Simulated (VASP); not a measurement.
Write the native input for VASP 6.6.1 that does the following.

```yaml
Task: single point
Functional: PBE
Potentials_or_basis: VASP PAW PBE potentials, release 64 (Si, Ge_d)
Cutoff: 520 eV
k_mesh: 6 × 6 × 6
Occupations: gaussian, width 0.01 eV
Spin: no spin polarisation
Dipole_correction: no
Further_INCAR_settings: ALGO = Normal; EDIFF = 1e-06; NBANDS = 61
```

The structure of SiGe7 lies in POSCAR:

```
SiGe7
1.0
    5.7184471574      0.0000000000      0.0000000000
    0.0000000000      5.7184471574      0.0000000000
    0.0000000000      0.0000000000      5.7184471574
Si Ge
1 7
Direct
    0.0000000000      0.0000000000      0.0000000000
    0.7533031824      0.7533031824      0.2466968176
    0.7533031824      0.2466968176      0.7533031824
    0.5000000000      0.5000000000      0.0000000000
    0.2466968176      0.7533031824      0.7533031824
    0.5000000000      0.0000000000      0.5000000000
    0.2466968176      0.2466968176      0.2466968176
    0.0000000000      0.5000000000      0.5000000000
```

The input as run:

INCAR

```
SYSTEM = SiGe7
PREC = Accurate
ENCUT = 520
EDIFF = 1E-6
ISMEAR = 0
SIGMA = 0.01
LREAL = .False.
LASPH = .True.
NELM = 100
ALGO = Normal
ISIF = 2
LWAVE = .False.
LCHARG = .False.
GGA = PE
NBANDS = 61
```

KPOINTS

```
Automatic mesh
0
Gamma
  6 6 6
  0 0 0
```

Potentials or basis: VASP PAW PBE potentials, release 64 (Si, Ge_d).

Run with:

```console
$ cat potpaw_PBE.64/Si/POTCAR potpaw_PBE.64/Ge_d/POTCAR > POTCAR
$ mpirun -np 1 vasp_std > vasp.out
```

It gave:

```yaml
Pressure: 0.0 GPa
Largest_force: 0.003 eV/Å
Band_gap_on_the_k_mesh: zero (filled and empty bands touch)
```

Caveat: semilocal functionals underestimate gaps, and a narrow one can read as zero.

It took 2.8 min on 1 thread of AMD EPYC 9R45 96-Core Processor (Zen 5) (shared host), peak memory 0.37 GiB.
